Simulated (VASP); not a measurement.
# Al30GaO48 (a cell with a defect) in VASP: single point with r2SCAN

Aim: the single point of Al30GaO48 (a cell with a defect) with r2SCAN.

Program: VASP 6.6.1. These are calculated values, not measurements. Logs are shortened: lines on timing, memory, paths and dates and some standing lists are left out, and cuts for length are marked.

## Step 1: The cell of the first run

The cell holds a defect, 79 atoms: a = 10.361 Å, b = 10.361 Å, c = 10.361 Å, α = 55.29°, β = 55.29°, γ = 55.29°.

## Step 2: Single point, r2SCAN

Input file POSCAR:

```
Al30GaO48
1.0
    4.8078835200      2.7758328500      8.7484141900
   -4.8078835200      2.7758328500      8.7484141900
    0.0000000000     -5.5516656900      8.7484141900
Ga Al O
1 30 48
Direct
    0.3750444700      0.3753613900      0.3755312100
    0.0738741400      0.0742523200      0.0742627200
    0.1765957800      0.1769652600      0.1769522500
    0.3229952200      0.3285745900      0.8180105600
    0.4219169800      0.4274896300      0.9328996900
    0.0747782800      0.0765741500      0.5719945700
    0.1700603700      0.1747938400      0.6751520000
    0.3281826400      0.8180743900      0.3233798100
    0.4271684800      0.9328112200      0.4223025100
    0.0762636100      0.5719530600      0.0751618600
    0.1745011500      0.6750973900      0.1704476900
    0.3247242300      0.8244331300      0.8239651800
    0.4253570400      0.9269155800      0.9264397100
    0.0753607400      0.5760190600      0.5804559300
    0.1785231800      0.6742292600      0.6757483200
    0.8176424000      0.3232946600      0.3286195200
    0.9324347200      0.4222665900      0.4275324100
    0.5715884300      0.0751997000      0.0766032300
    0.6747750900      0.1704085400      0.1748986800
    0.8235493800      0.3251486300      0.8244767900
    0.9260115900      0.4257707300      0.9269419500
    0.5800992100      0.0756418200      0.5760360000
    0.6752901100      0.1788944000      0.6742853700
    0.8241133500      0.8238793100      0.3251075400
    0.9266072700      0.9263871600      0.4257665100
    0.5756128000      0.5803818000      0.0758535700
    0.6739095600      0.6756873400      0.1789157300
    0.8244636600      0.8248753900      0.8249069300
    0.9256075200      0.9260198700      0.9259888100
    0.5735245200      0.5738917200      0.5739372700
    0.6762412000      0.6765904000      0.6766451000
    0.2235357300      0.0284988500      0.3740633000
    0.4874248000      0.1141645800      0.2728667000
    0.0281981100      0.3740110300      0.2238810500
    0.3736829800      0.2239013700      0.0285257600
    0.1138271100      0.2727824300      0.4879054600
    0.2724821900      0.4877968700      0.1142164600
    0.2203269800      0.0278321000      0.8767126900
    0.4729377000      0.1231030600      0.7844349600
    0.0266972900      0.3753742400      0.7238707400
    0.3750788800      0.1924181300      0.5584415300
    0.1246540300      0.2779285800      0.9733206800
    0.2627393700      0.4779704000      0.6366892500
    0.1920744300      0.5584701500      0.3754068800
    0.4776620300      0.6366974200      0.2630334400
    0.0274940000      0.8766538200      0.2206951000
    0.3751016200      0.7237706200      0.0270347000
    0.1227256100      0.7844173800      0.4732895400
    0.2775775600      0.9732636100      0.1250401100
    0.2197143500      0.5307695400      0.8754445100
    0.4725587600      0.6258241200      0.7775858300
    0.0285620300      0.8754116500      0.7219865600
    0.3764511900      0.7223160700      0.5270152800
    0.1225713000      0.7856135300      0.9682557400
    0.2771940700      0.9664853900      0.6277613200
    0.7234601500      0.0270285500      0.3754583200
    0.9729242400      0.1250069800      0.2779669700
    0.5579692200      0.3754394700      0.1925016000
    0.8762722400      0.2207122600      0.0278819100
    0.6362672800      0.2629659400      0.4780993600
    0.7839750400      0.4732721600      0.1231485300
    0.7216498100      0.0288453700      0.8754283500
    0.9678855900      0.1229249500      0.7856642100
    0.5265768300      0.3768034100      0.7223614700
    0.8750591700      0.2199949100      0.5308660800
    0.6273855200      0.2775601600      0.9664433400
    0.7772043200      0.4729026500      0.6258795800
    0.7219669900      0.5269525100      0.3768549900
    0.9661069600      0.6277406400      0.2776091400
    0.5304556900      0.8754293000      0.2200627400
    0.8750930000      0.7219330800      0.0288847500
    0.6254567600      0.7775693400      0.4729343100
    0.7853007700      0.9682321400      0.1229171100
    0.7226348600      0.5301255200      0.8742378700
    0.9648515300      0.6279504200      0.7826467300
    0.5298090000      0.8741769600      0.7230150500
    0.8738111100      0.7230068800      0.5301958000
    0.6275608000      0.7826054000      0.9652166200
    0.7822357200      0.9652198600      0.6279382100
```

Input file INCAR.step1:

```
PREC = Accurate ; ENCUT = 580
ISMEAR = -1 ; SIGMA = 0.01
LREAL = Auto ; LASPH = T
NELM = 120 ; NELECT = 394.0
NBANDS = 240 ; GGA = PE
ALGO = Normal ; EDIFF = 1E-5
LWAVE = T ; LCHARG = F
GGA_COMPAT = F
```

Input file INCAR.step2:

```
PREC = Accurate ; ENCUT = 580
EDIFF = 1E-6 ; ISMEAR = -1
SIGMA = 0.01 ; LREAL = Auto
LASPH = T ; NELM = 120
ALGO = Normal ; ISIF = 2
LWAVE = F ; LCHARG = F
METAGGA = R2SCAN ; LMIXTAU = T
NELECT = 394.0 ; NBANDS = 240
ISTART = 1 ; GGA_COMPAT = F
```

Input file KPOINTS:

```
Automatic mesh
0
Gamma
  1 1 1
```

Potentials or basis: VASP PAW PBE potentials, release 64 (Ga_d, Al, O).

Launch:

```console
> cat potpaw_PBE.64/Ga_d/POTCAR potpaw_PBE.64/Al/POTCAR potpaw_PBE.64/O/POTCAR > POTCAR
> cp INCAR.step1 INCAR
> mpirun -np 1 vasp_gam > vasp.out
> cp INCAR.step2 INCAR
> mpirun -np 1 vasp_gam > vasp.out
```

OUTCAR:

```text
PREC = Accurate
   ENCUT = 580
   EDIFF = 1E-6
   ISMEAR = -1
   LREAL = Auto
   LASPH = T
   NELM = 120
   ISIF = 2
   METAGGA = R2SCAN
   NELECT = 394.0
   ISTART = 1

 ion  position               nearest neighbor table
   1  0.375  0.375  0.376-  41 1.76  58 1.76  44 1.76   7 2.94  22 2.94  14 2.94  26 2.94  19 2.94
                            11 2.94
   2  0.074  0.074  0.074-  38 1.86  46 1.86  59 1.86  42 1.99  57 1.99  49 1.99   3 2.70  13 2.81
                            25 2.81  21 2.81  19 3.28   7 3.28  11 3.28
   3  0.177  0.177  0.177-  34 1.86  35 1.86  32 1.86  42 1.99  57 1.99  49 1.99   2 2.70   8 2.87
                             4 2.87  16 2.87  10 3.23  18 3.23   6 3.23
   4  0.323  0.329  0.818-  43 1.80  39 1.88  42 1.89  64 1.98  50 2.01  35 2.04   5 2.74  15 2.76
                            23 2.82   3 2.87  21 3.24  13 3.27
   5  0.422  0.427  0.933-  37 1.80  66 1.88  51 1.89  35 1.98  50 2.01  64 2.04   4 2.74  10 2.76
                            18 2.82  30 2.87  12 3.24  20 3.27
   6  0.075  0.077  0.572-  65 1.86  32 1.88  36 1.89  52 1.89  55 1.98  63 2.04   7 2.60  17 2.76
                             9 2.82  29 2.84   3 3.23  23 3.27  15 3.29
   7  0.170  0.175  0.675-  41 1.81  36 1.87  40 1.90  38 1.91  63 1.96  55 2.00   6 2.60  20 2.79
                            12 2.82   1 2.94   2 3.28  14 3.32
   8  0.328  0.818  0.323-  45 1.80  48 1.88  49 1.89  53 1.98  70 2.01  32 2.04   9 2.74  27 2.76
                            15 2.82   3 2.87  13 3.24  25 3.27
   9  0.427  0.933  0.422-  33 1.80  55 1.88  72 1.89  32 1.98  70 2.01  53 2.04   8 2.74  18 2.76
[... 79 lines left out ...]
  66  0.627  0.278  0.966-  20 1.86   5 1.88  18 1.98  19 2.00
[... 11 lines left out ...]
  78  0.628  0.783  0.965-  28 1.84  13 1.87  26 1.96  27 2.04
  79  0.782  0.965  0.628-  28 1.84  25 1.87  22 1.96  23 2.04

  LATTYP: Found a trigonal (rhomboedric) cell.
 ALAT       =    10.3612616410
 COS(alpha) =     0.5693617618

  Lattice vectors:

 A1 = (   4.8078835200,   2.7758328500,   8.7484141900)
 A2 = (  -4.8078835200,   2.7758328500,   8.7484141900)
 A3 = (   0.0000000000,  -5.5516656900,   8.7484141900)

Analysis of symmetry for initial positions (statically):
=====================================================================
 Subroutine PRICEL returns:
 Original cell was already a primitive cell.

 Routine SETGRP: Setting up the symmetry group for a
 trigonal (rhombohedral) supercell.

 Subroutine GETGRP returns: Found  1 space group operations
 (whereof  1 operations were pure point group operations)
 out of a pool of 12 trial point group operations.

The static configuration has the point symmetry C_1 .

Analysis of symmetry for dynamics (positions and initial velocities):
[... 251 lines left out ...]
   PSTRESS=    0.0 pullay stress
   NELECT =     394.0000    total number of electrons
   NUPDOWN=      -1.0000    fix difference up-down
   EMIN   =  10.00;   EMAX   =-10.00  energy-range for DOS
   EFERMI =   0.00;   METHOD = LEGACY
   ISMEAR =    -1;   SIGMA  =   0.01  broadening in eV -4-tet -1-fermi 0-gaus
   EFERMI_NEDOS =   21; number of points for ismear=-14 and -15
   IALGO  =     38    algorithm
   IMIX   =      4    mixing-type and parameters
     AMIX     =   0.40;   BMIX     =  1.00
     AMIX_MAG =   1.60;   BMIX_MAG =  1.00
  volume/ion in A,a.u.               =       8.87        59.84
  Fermi-wavevector in a.u.,A,eV,Ry     =   1.351339  2.553660 24.845829  1.826117
  Thomas-Fermi vector in A             =   2.478769
   LORBIT       =      0    0 simple, 1 ext, 2 COOP (PROOUT), +10 PAW based schemes
   METAGGA = R2SCAN    functional components
   LHFCALC =     F    Hartree Fock is set to
   AEXX    =    0.0000 exact exchange contribution
   IVDW    =     0    specifies the selected vdW correction
   LEPSILON=     F    determine dielectric tensor
   LRPA    =     F    only Hartree local field effects (RPA)
 non-spin polarized calculation
  energy-cutoff  :      580.00
  volume of cell :      700.53
 maximum number of plane-waves:     11124
 NGX is ok and might be reduce to    84
   NGX = 41   NGY = 41   NGZ = 41

 number of electron     393.9999981 magnetization

 Free energy of the ion-electron system (eV)
  ---------------------------------------------------
  ext. energy  EPLUGINS =         0.00000000
  ---------------------------------------------------
  free energy    TOTEN  =      -732.32103935 eV

  energy without entropy =     -732.32103935  energy(sigma->0) =     -732.32103935

 E-fermi :   6.0002     XC(G=0): -12.0737

 val. band max:        5.7319382099   @ k =   0.0000   0.0000   0.0000
 cond. band min:      11.5637964357   @ k =   0.0000   0.0000   0.0000
 fundamental gap:      5.8318582258
 Fermi energy:         6.0001660791

 k-point     1 :       0.0000    0.0000    0.0000
  band No.  band energies     occupation
      1     -14.9351      2.00000
      2     -14.0651      2.00000
      3     -14.0087      2.00000
      4     -13.9473      2.00000
      5     -13.9466      2.00000
      6     -13.9301      2.00000
[... 201 lines left out ...]
    208      15.3041      0.00000
    209      15.4088      0.00000
 [bands above 209 left out]

------------------------ aborting loop because EDIFF is reached ----------------------------------------

  FORCE on cell =-STRESS in cart. coord.  units (eV):
  Direction    XX          YY          ZZ          XY          YZ          ZX
  --------------------------------------------------------------------------------------
  -------------------------------------------------------------------------------------
  Total       15.3454604     15.4029324     10.3710749     -0.0292828     -0.0099294     -0.0119478
  in kB       35.0964079     35.2278516     23.7195540     -0.0669723     -0.0227094     -0.0273256
  external PRESSURE =      31.3479378 kB  Pullay stress =       0.0000000 kB

 VOLUME and BASIS-vectors are now :
 -----------------------------------------------------------------------------
  energy-cutoff  :      580.00
  volume of cell :      700.53
      direct lattice vectors                 reciprocal lattice vectors
     4.807883520  2.775832850  8.748414190     0.103995864  0.060042040  0.038102144
    -4.807883520  2.775832850  8.748414190    -0.103995864  0.060042040  0.038102144
     0.000000000 -5.551665690  8.748414190     0.000000000 -0.120084080  0.038102144

 POSITION                                       TOTAL-FORCE (eV/Angst)
 -----------------------------------------------------------------------------------
     -0.00152     -0.00182      9.85016        -0.017270      0.009630     -0.016269
     -0.00182     -0.00111      1.94555        -0.000152     -0.001070      0.031585
     -0.00178     -0.00095      4.64115         0.003808      0.000759     -0.022213
     -0.02682     -2.73267     12.85650         0.015977      0.012496      0.045810
     -0.02679     -2.82134     15.59235         0.012262     -0.013664     -0.045801
     -0.00863     -2.75539      6.32814         0.014011      0.037935      0.063097
[... 71 lines left out ...]
     -0.74544     -1.44417     20.78083         0.026626     -0.042542      0.006323
     -0.87977      1.36454     20.78093        -0.042507     -0.004342      0.006289
 -----------------------------------------------------------------------------------
    total drift:                                0.005806      0.005016     -0.000558

  FREE ENERGIE OF THE ION-ELECTRON SYSTEM (eV)
  ---------------------------------------------------
  free  energy   TOTEN  =      -732.3210393514 eV

  energy  without entropy=     -732.3210393514  energy(sigma->0) =     -732.32103935
```

Wall time 28 min (1 thread of Oxide Virtual Turin-like, shared host); peak memory 1.2 GiB.

What came out:

* Free energy: -732.3210 eV
* Largest force: 0.261 eV/Å

Forces in eV/Å, atoms in the order of the input:
```
Ga  -0.017  0.010 -0.016
Al   0.000 -0.001  0.032
Al   0.004  0.001 -0.022
Al   0.016  0.012  0.046
Al   0.012 -0.014 -0.046
Al   0.014  0.038  0.063
Al   0.044  0.048 -0.013
Al   0.017 -0.018  0.037
Al  -0.025 -0.003 -0.042
Al   0.025 -0.028  0.058
Al   0.019 -0.058 -0.018
Al  -0.012  0.016  0.038
Al   0.000  0.022 -0.034
Al   0.025  0.063  0.016
Al   0.026  0.030 -0.057
Al  -0.025  0.000  0.040
Al   0.018  0.019 -0.034
Al  -0.033 -0.010  0.055
Al  -0.068  0.012 -0.023
Al   0.002 -0.021  0.033
Al  -0.011 -0.014 -0.035
Al  -0.068 -0.015  0.022
Al  -0.034  0.005 -0.059
Al   0.013  0.005  0.044
Al   0.013 -0.009 -0.044
Al   0.039 -0.039  0.016
Al   0.008 -0.035 -0.061
Al   0.000  0.004  0.010
Al   0.005  0.000 -0.007
Al   0.000 -0.003  0.021
Al  -0.002  0.000 -0.032
O    0.016 -0.005 -0.005
O    0.237  0.069 -0.071
O   -0.021 -0.017  0.000
O   -0.002  0.015 -0.004
O   -0.077 -0.225 -0.089
O   -0.174  0.170 -0.080
O    0.038 -0.022 -0.005
O    0.026  0.031 -0.016
O   -0.039 -0.053  0.004
O   -0.023  0.036 -0.002
O    0.005 -0.026 -0.009
O   -0.186 -0.169  0.072
O    0.071 -0.010  0.004
O   -0.069  0.229  0.085
O   -0.041 -0.020 -0.002
O   -0.038  0.056  0.001
O    0.025 -0.044 -0.005
O   -0.031  0.006 -0.005
O    0.014 -0.002  0.002
O    0.008  0.026  0.009
O   -0.030 -0.050 -0.004
O   -0.017  0.015  0.001
O    0.021 -0.044 -0.005
O   -0.038 -0.007  0.011
O    0.068  0.003 -0.005
O    0.019  0.021 -0.007
O   -0.020 -0.047 -0.003
O    0.005  0.042 -0.002
O    0.233 -0.049  0.086
O   -0.040  0.003 -0.005
O    0.052 -0.003  0.002
O    0.024  0.038 -0.005
O   -0.002 -0.014  0.006
O   -0.014  0.022  0.000
O    0.027 -0.040  0.017
O   -0.029 -0.003  0.005
O    0.023  0.007  0.002
O    0.023  0.039  0.003
O   -0.009 -0.016  0.001
O   -0.029  0.046  0.002
O    0.024 -0.020  0.010
O   -0.052 -0.003 -0.002
O    0.037  0.027  0.004
O    0.029  0.044 -0.001
O    0.002 -0.047  0.002
O   -0.037  0.020  0.003
O    0.027 -0.043  0.006
O   -0.043 -0.004  0.006
```

Caveat: the k points lie up to 0.79 Å⁻¹ apart; the cell carries a net charge on a neutralising background, which shifts energy and pressure; the cell is charged against a uniform background, so pressure and absolute levels hang on convention; the PAW data sets were made with another functional, which shifts forces and pressure a little.
